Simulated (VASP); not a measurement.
ReAu, 2 atoms in the cell. It takes space group Pm-3m (No. 221, cubic). The conventional cell has a = 3.183 Å, b = 3.183 Å, c = 3.183 Å, α = 90.00°, β = 90.00°, γ = 90.00°. Within 3.6 Å of Re (site symmetry m-3m) lie 8 Au at 2.76 Å and 6 Re at 3.18 Å. Within 3.6 Å of Au (site symmetry m-3m) lie 8 Re at 2.76 Å and 6 Au at 3.18 Å. 

| Quantity | Value |
| --- | --- |
| Program | VASP 6.6.1 |
| Task | single point |
| Functional | PBE |
| Potentials or basis | VASP PAW PBE potentials, release 64 (Re, Au) |
| Cutoff | 600 eV |
| k mesh | 6 × 6 × 6 |
| Occupations | gaussian, width 0.1 eV |
| Spin | no spin polarisation |
| Dipole correction | no |
| Further INCAR settings | ALGO = Normal; EDIFF = 1e-06; NBANDS = 16 |

Potentials or basis: VASP PAW PBE potentials, release 64 (Re, Au).

Launch:

```bash
$ cat potpaw_PBE.64/Re/POTCAR potpaw_PBE.64/Au/POTCAR > POTCAR
$ mpirun -np 1 vasp_std > vasp.out
```

Hardware: 1 thread of Intel Xeon 8481C, on a shared host.

Task: How long does it take, and how much memory?

Result: Run time: 12 s on 1 thread of Intel Xeon 8481C, with other jobs on the host, peak memory 0.16 GiB. Counts: scf iterations 12, k points 20.
